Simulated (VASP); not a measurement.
# SbTePd (P1) in VASP: further runs

Runs on SbTePd. Level: PBEsol. Tasks: single point.

Program: VASP 6.6.1. These are calculated values, not measurements. Logs are shortened: lines on timing, memory, paths and dates and some standing lists are left out, and cuts for length are marked.

## Step 1: The cell of the first run

The typed cell holds 12 atoms: a = 6.633 Å, b = 6.633 Å, c = 6.633 Å, α = 90.00°, β = 90.00°, γ = 90.00°.

## Step 2: Single point, PBEsol

File INCAR:

```
SYSTEM = SbTePd
  PREC = Accurate
  ENCUT = 400
  EDIFF = 1E-6
  ISMEAR = -1
  SIGMA = 0.05
  LREAL = .FALSE.
  LASPH = .TRUE.
  NELM = 120
  ALGO = Normal
  ISIF = 2
  LWAVE = .FALSE.
  LCHARG = .FALSE.
  GGA = PS
  NBANDS = 54
  GGA_COMPAT = .FALSE.
```

File KPOINTS:

```
regular mesh
0
G
  2 2 2
  0 0 0
```

File POSCAR:

```
SbTePd
1.0
    6.6329540000      0.0000000000      0.0000000000
    0.0000000000      6.6329540000      0.0000000000
    0.0000000000      0.0000000000      6.6329540000
Pd Sb Te
4 4 4
Direct
    0.9941018738      0.9801705243      0.9921246250
    0.5126147415      0.0045958407      0.4965751308
    0.5176494515      0.5135450962      0.0046924794
   -0.0047595687      0.5077739119      0.5135503729
    0.6180615756      0.6167864273      0.6080987445
    0.8804636667      0.3782381123      0.1243756553
    0.1184962236      0.8747503752      0.3807076003
    0.3631760449      0.1172646456      0.8672107480
    0.3837733535      0.3742293404      0.3861294681
    0.1367431464      0.6284405108      0.8874293414
    0.8777211481      0.1215040840      0.6094120357
    0.6043063166      0.8831179894      0.1299490393
```

Potentials or basis: VASP PAW PBE potentials, release 64 (Pd, Sb, Te).

Command:

```sh
cat potpaw_PBE.64/Pd/POTCAR potpaw_PBE.64/Sb/POTCAR potpaw_PBE.64/Te/POTCAR > POTCAR
mpirun -np 1 vasp_std > vasp.out
```

OUTCAR:

```text
SYSTEM = SbTePd
   PREC = Accurate
   ENCUT = 400
   EDIFF = 1E-6
   ISMEAR = -1
   LREAL = .FALSE.
   LASPH = .TRUE.
   NELM = 120
   ISIF = 2
   GGA = PS

 ion  position               nearest neighbor table
   1  0.994  0.980  0.992-  10 2.61   8 2.74   7 2.80  11 2.81  12 2.82   6 2.88
   2  0.513  0.005  0.497-  12 2.63  11 2.65   9 2.70   8 2.75   5 2.77   7 2.86
   3  0.518  0.514  0.005-  12 2.65   6 2.69  10 2.75   5 2.80   9 2.84   8 2.96
   4  0.995  0.508  0.514-   5 2.68   7 2.71  11 2.75  10 2.77   6 2.83   9 2.85
   5  0.618  0.617  0.608-   9 2.68   4 2.68   2 2.77   3 2.80  12 3.63  10 3.69  11 3.71
   6  0.880  0.378  0.124-   3 2.69   4 2.83  10 2.85   1 2.88  11 3.64   9 3.72
   7  0.118  0.875  0.381-   4 2.71  11 2.74   1 2.80   2 2.86  12 3.63  10 3.66
   8  0.363  0.117  0.867-   1 2.74   2 2.75  12 2.83   3 2.96  10 3.58   9 3.62  11 3.65  10 3.71

   9  0.384  0.374  0.386-   5 2.68   2 2.70   3 2.84   4 2.85   8 3.62   6 3.72
  10  0.137  0.628  0.887-   1 2.61   3 2.75   4 2.77   6 2.85   8 3.58   7 3.66   5 3.69   8 3.71

  11  0.878  0.122  0.609-   2 2.65   7 2.74   4 2.75   1 2.81   6 3.64   8 3.65   5 3.71
  12  0.604  0.883  0.130-   2 2.63   3 2.65   1 2.82   8 2.83   7 3.63   5 3.63

  LATTYP: Found a simple cubic cell.
 ALAT       =     6.6329540000

  Lattice vectors:

 A1 = (   6.6329540000,   0.0000000000,   0.0000000000)
 A2 = (   0.0000000000,   6.6329540000,   0.0000000000)
 A3 = (   0.0000000000,   0.0000000000,   6.6329540000)

Analysis of symmetry for initial positions (statically):
=====================================================================
 Subroutine PRICEL returns:
 Original cell was already a primitive cell.

 Routine SETGRP: Setting up the symmetry group for a
 simple cubic supercell.

 Subroutine GETGRP returns: Found  1 space group operations
 (whereof  1 operations were pure point group operations)
 out of a pool of 48 trial point group operations.

The static configuration has the point symmetry C_1 .

Analysis of symmetry for dynamics (positions and initial velocities):
=====================================================================
 Subroutine PRICEL returns:
 Original cell was already a primitive cell.

 Routine SETGRP: Setting up the symmetry group for a
 simple cubic supercell.

 Subroutine GETGRP returns: Found  1 space group operations
 (whereof  1 operations were pure point group operations)
 out of a pool of 48 trial point group operations.

The dynamic configuration has the point symmetry C_1 .
[... 113 lines left out ...]
   NELECT =      84.0000    total number of electrons
   NUPDOWN=      -1.0000    fix difference up-down
   EMIN   =  10.00;   EMAX   =-10.00  energy-range for DOS
   EFERMI =   0.00;   METHOD = LEGACY
   ISMEAR =    -1;   SIGMA  =   0.05  broadening in eV -4-tet -1-fermi 0-gaus
   EFERMI_NEDOS =   21; number of points for ismear=-14 and -15
   IALGO  =     38    algorithm
   IMIX   =      4    mixing-type and parameters
     AMIX     =   0.40;   BMIX     =  1.00
     AMIX_MAG =   1.60;   BMIX_MAG =  1.00
  volume/ion in A,a.u.               =      24.32       164.11
  Fermi-wavevector in a.u.,A,eV,Ry     =   1.080922  2.042646 15.896937  1.168392
  Thomas-Fermi vector in A             =   2.216925
   LORBIT       =      0    0 simple, 1 ext, 2 COOP (PROOUT), +10 PAW based schemes
   GGA     = PS    functional components
   LHFCALC =     F    Hartree Fock is set to
   AEXX    =    0.0000 exact exchange contribution
   IVDW    =     0    specifies the selected vdW correction
   LEPSILON=     F    determine dielectric tensor
   LRPA    =     F    only Hartree local field effects (RPA)
 non-spin polarized calculation
  energy-cutoff  :      400.00
  volume of cell :      291.82
 maximum number of plane-waves:      5400
 NGX is ok and might be reduce to    48
   NGX = 21   NGY = 21   NGZ = 21

 number of electron      83.9999988 magnetization

 Free energy of the ion-electron system (eV)
  ---------------------------------------------------
  ext. energy  EPLUGINS =         0.00000000
  ---------------------------------------------------
  free energy    TOTEN  =       -60.18582261 eV

  energy without entropy =      -60.12977460  energy(sigma->0) =      -60.15779860

 E-fermi :   8.2697     XC(G=0): -10.6170

 val. band max:        8.2440197446   @ k =   0.5000   0.5000   0.0000
 cond. band min:       8.2839342475   @ k =   0.5000   0.5000   0.0000
 fundamental gap:      0.0399145029
 Fermi energy:         8.2697073404

 k-point     1 :       0.0000    0.0000    0.0000
  band No.  band energies     occupation
      1      -5.1731      2.00000
      2      -3.9143      2.00000
      3      -3.8393      2.00000
      4      -3.7044      2.00000
      5      -1.3013      2.00000
      6      -1.2448      2.00000
[... 445 lines left out ...]
     53      13.0078      0.00000
     54      13.0427      0.00000

------------------------ aborting loop because EDIFF is reached ----------------------------------------

  FORCE on cell =-STRESS in cart. coord.  units (eV):
  Direction    XX          YY          ZZ          XY          YZ          ZX
  --------------------------------------------------------------------------------------
  -------------------------------------------------------------------------------------
  Total       -4.6354592     -3.5214544     -5.9856355      0.2045797      2.0236816      0.2294631
  in kB      -25.4496837    -19.3335540    -32.8624467      1.1231871     11.1104542      1.2598027
  external PRESSURE =     -25.8818948 kB  Pullay stress =       0.0000000 kB

 VOLUME and BASIS-vectors are now :
 -----------------------------------------------------------------------------
  energy-cutoff  :      400.00
  volume of cell :      291.82
      direct lattice vectors                 reciprocal lattice vectors
     6.632954000  0.000000000  0.000000000     0.150762390  0.000000000  0.000000000
     0.000000000  6.632954000  0.000000000     0.000000000  0.150762390  0.000000000
     0.000000000  0.000000000  6.632954000     0.000000000  0.000000000  0.150762390

 POSITION                                       TOTAL-FORCE (eV/Angst)
 -----------------------------------------------------------------------------------
      6.59383      6.50143      6.58072        -0.126751      0.930549      0.469759
      3.40015      0.03048      3.29376        -0.724477     -0.416597      0.452471
      3.43354      3.40632      0.03113        -0.321586     -0.614573     -0.197058
      6.60138      3.36804      3.40636         0.223160     -0.107606     -0.434689
      4.09957      4.09112      4.03349         1.089126      1.200649      1.473510
      5.84007      2.50884      0.82498        -0.269327     -0.504504      0.325772
      0.78598      5.80218      2.52522         0.733440     -0.658510     -0.875786
      2.40893      0.77781      5.75217        -0.123901      0.715582     -0.230023
      2.54555      2.48225      2.56118        -1.208530     -0.752897     -1.252255
      0.90701      4.16842      5.88628         0.188419     -0.253533     -0.578761
      5.82188      0.80593      4.04220        -0.425792      0.729055      1.116317
      4.00834      5.85768      0.86195         0.966219     -0.267614     -0.269256
 -----------------------------------------------------------------------------------
    total drift:                               -0.000301      0.000034     -0.000392

  FREE ENERGIE OF THE ION-ELECTRON SYSTEM (eV)
  ---------------------------------------------------
  free  energy   TOTEN  =       -60.1858226091 eV

  energy  without entropy=      -60.1297745960  energy(sigma->0) =      -60.15779860
```

Run time: 4 min. Hardware: 1 thread of Intel Xeon 8481C, shared host; peak memory 0.35 GiB.

What came out:

```yaml
Free_energy: -60.1858 eV
Pressure: -2.6 GPa
Largest_force: 2.191 eV/Å
Band_gap_on_the_k_mesh: zero (bands 42 and 43 overlap by 1.22 eV)
```

Forces in eV/Å, atoms in the order of the input:
```
Pd  -0.127  0.931  0.470
Pd  -0.724 -0.417  0.452
Pd  -0.322 -0.615 -0.197
Pd   0.223 -0.108 -0.435
Sb   1.089  1.201  1.474
Sb  -0.269 -0.505  0.326
Sb   0.733 -0.659 -0.876
Sb  -0.124  0.716 -0.230
Te  -1.209 -0.753 -1.252
Te   0.188 -0.254 -0.579
Te  -0.426  0.729  1.116
Te   0.966 -0.268 -0.269
```

Levels at points of the mesh, in eV from the Fermi level:
```csv
k point,band 38,band 39,band 40,band 41,band 42,band 43,band 44,band 45,band 46,band 47
"(0.00, 0.00, 0.00)",-1.65,-1.54,-1.36,-1.19,-1.17,-1.11,0.52,1.41,1.57,1.65
"(0.50, 0.00, 0.00)",-1.94,-1.75,-1.68,-0.54,-0.42,0.14,0.34,0.94,1.02,1.85
"(0.00, 0.50, 0.00)",-1.97,-1.69,-1.62,-0.50,-0.41,0.12,0.32,0.85,1.01,1.74
"(0.00, 0.00, 0.50)",-1.79,-1.73,-1.57,-0.50,-0.43,0.15,0.25,0.84,0.99,1.83
"(0.50, 0.50, 0.00)",-1.56,-1.43,-1.31,-0.03,0.01,0.17,0.38,0.40,0.49,0.80
"(0.00, 0.50, 0.50)",-1.44,-1.41,-1.34,-0.06,0.11,0.13,0.33,0.46,0.55,0.77
"(0.50, 0.00, 0.50)",-1.59,-1.32,-1.26,-0.03,0.11,0.21,0.29,0.50,0.54,0.76
"(0.50, 0.50, 0.50)",-1.51,-1.49,-1.43,-1.25,-1.21,-1.09,-1.00,0.81,0.82,0.96
```

Caveat: the k points lie up to 0.47 Å⁻¹ apart, too coarse for converged energies and pressures of a metal; the PAW data sets were made with another functional, which shifts forces and pressure a little; spin-orbit coupling is left out, which moves the levels of the heavy elements.

## Step 3: Single point, PBEsol

File INCAR:

```
ALGO = Normal ; EDIFF = 1E-6
ENCUT = 400 ; GGA = PS
GGA_COMPAT = False ; ISIF = 2
ISMEAR = -1 ; LASPH = True
LCHARG = False ; LREAL = False
LWAVE = False ; NBANDS = 54
NELM = 120 ; PREC = Accurate
SIGMA = 0.05
```

File KPOINTS:

```
k-points
0
Gamma
  2 2 2
```

File POSCAR:

```
SbTePd
1.0
    6.6329540000      0.0000000000      0.0000000000
    0.0000000000      6.6329540000      0.0000000000
    0.0000000000      0.0000000000      6.6329540000
Pd Sb Te
4 4 4
Direct
    0.9928411987      0.9753203475      0.9916785191
    0.5145937994      0.0036077440      0.4982125611
    0.5271702472      0.5162529395      0.0044054278
   -0.0083575131      0.5131758791      0.5168192030
    0.6185191394      0.6169055296      0.6047551362
    0.8813371840      0.3774229401      0.1259720782
    0.1182966141      0.8718949355      0.3801564130
    0.3561175006      0.1164675648      0.8618078762
    0.3814216109      0.3684228776      0.3848048697
    0.1465166199      0.6331572630      0.8883501981
    0.8743443721      0.1252401268      0.6082930773
    0.6003782025      0.8827267610      0.1353398501
```

Potentials or basis: VASP PAW PBE potentials, release 64 (Pd, Sb, Te).

Command:

```sh
cat potpaw_PBE.64/Pd/POTCAR potpaw_PBE.64/Sb/POTCAR potpaw_PBE.64/Te/POTCAR > POTCAR
mpirun -np 1 vasp_std > vasp.out
```

It took 4.1 min on 1 thread of Intel Xeon 8481C, shared host; peak memory 0.35 GiB.

The run converged. Its results:

```yaml
Free_energy: -60.0836 eV
Pressure: -2.6 GPa
Largest_force: 2.019 eV/Å
Band_gap_on_the_k_mesh: zero (bands 42 and 43 overlap by 1.18 eV)
```

Forces on the atoms (eV/Å):
```
Pd  -0.230  1.143  0.554
Pd  -0.902 -0.435  0.528
Pd  -0.566 -0.670 -0.179
Pd   0.447 -0.323 -0.490
Sb   0.885  1.077  1.461
Sb  -0.027 -0.382  0.170
Sb   0.559 -0.402 -0.758
Sb   0.104  0.639  0.028
Te  -1.065 -0.486 -1.186
Te  -0.062 -0.645 -0.549
Te  -0.147  0.570  1.115
Te   1.002 -0.085 -0.694
```

Stress tensor (GPa, compression positive):
```
-2.51  0.00  0.07
 0.00 -1.69  1.36
 0.07  1.36 -3.50
```

Levels at points of the mesh, in eV from the Fermi level:
```csv
k point,band 39,band 40,band 41,band 42,band 43,band 44,band 45,band 46
"(0.00, 0.00, 0.00)",-1.44,-1.31,-1.23,-1.18,-0.99,0.47,1.34,1.55
"(0.50, 0.00, 0.00)",-1.69,-1.58,-0.59,-0.43,0.12,0.42,0.99,1.09
"(0.00, 0.50, 0.00)",-1.57,-1.52,-0.54,-0.40,0.10,0.40,0.84,1.06
"(0.00, 0.00, 0.50)",-1.67,-1.46,-0.54,-0.44,0.16,0.29,0.86,1.03
"(0.50, 0.50, 0.00)",-1.43,-1.23,-0.03,0.05,0.14,0.36,0.46,0.52
"(0.00, 0.50, 0.50)",-1.37,-1.31,-0.10,0.11,0.18,0.42,0.48,0.58
"(0.50, 0.00, 0.50)",-1.27,-1.18,-0.05,0.18,0.20,0.33,0.52,0.57
"(0.50, 0.50, 0.50)",-1.42,-1.37,-1.24,-1.19,-1.01,-0.88,0.87,0.87
```

Caveat: the k points lie up to 0.47 Å⁻¹ apart, too coarse for converged energies and pressures of a metal; the PAW data sets were made with another functional, which shifts forces and pressure a little; spin-orbit coupling is left out, which moves the levels of the heavy elements.

The gap in the log of VASP goes by the Fermi energy; the results here count the filled bands.